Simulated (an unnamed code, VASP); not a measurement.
As: VASP beside the unnamed code

File INCAR:

```
PREC     = Accurate       # precision mode
ENCUT    = 520            # plane-wave cutoff, eV
EDIFF    = 1E-7           # SCF threshold, eV
ISMEAR   = -1             # smearing method
SIGMA    = 0.1            # smearing width, eV
LREAL    = F              # projectors in reciprocal space
LASPH    = T              # aspherical terms in the spheres
NELM     = 60             # most SCF steps
ALGO     = Normal         # electronic algorithm
ISIF     = 2              # what is computed and relaxed
LWAVE    = F              # write WAVECAR
LCHARG   = F              # write CHGCAR
GGA      = PE             # functional
NBANDS   = 14             # bands
```

KPOINTS

```
Automatic mesh
0
Gamma
  10 10 15
```

Contents of POSCAR:

```
As
1.0
    4.9770980212      0.0000000000      0.0000000000
   -2.4885490106      4.3102933235      0.0000000000
    0.0000000000      0.0000000000      2.9012103242
As
3
Direct
    1.0000000000      1.0000000000      0.0000000000
    0.3333333333      0.6666666667      0.5000000000
    0.6666666667      0.3333333333      0.5000000000
```

Input for the unnamed code:

```yaml
crystal:
  lattice:
    - [4.9770980212, 0.0, 0.0]
    - [-2.4885490106, 4.3102933235, 0.0]
    - [0.0, 0.0, 2.9012103242]
  atoms:
    - { symbol: As, position: [1.0, 1.0, 0.0] }
    - { symbol: As, position: [0.3333333333, 0.6666666667, 0.5] }
    - { symbol: As, position: [0.6666666667, 0.3333333333, 0.5] }
hamiltonian:
  xc: pbe
  pseudopotentials:
    kind: paw
    paw:
      As: "pseudopotentials/As.paw"
basis:
  ecutwfc: 420
  fft_grid_basis: typed
kpoints:
  mp_grid: { grid: [10, 10, 15], shift: [0, 0, 0] }
magnetization:
  spin_polarized: false
scf:
  occupations: { method: fermi_dirac, width: 0.1 }
output:
  stress: true
```

Alike in both runs: task single point; functional PBE; k mesh 10 × 10 × 15; occupations fermi-dirac, width 0.1 eV; no spin polarisation.

```csv
,VASP,unnamed code
version,VASP 6.6.1,unnamed code
potentials or method,"VASP PAW PBE potentials, release 64 (As)","plane waves (420 eV) with PAW, scalar-relativistic"
plane-wave cutoff (eV),520,420
valence electrons in the cell,15,45
```

The unnamed code gave:

- pressure (GPa): -5.1
- traceless stress, the component that is largest in VASP (GPa): -0.40

What did VASP give for the same quantities?

Pressure (GPa): -5.1; traceless stress, the component that is largest in VASP (GPa): -0.39.

With one functional, cell and mesh, what is left measures potentials, basis and numerics. VASP's potentials hold 15 valence electrons a cell and the unnamed code's 45, so a difference there can come from the potentials and not from the codes.
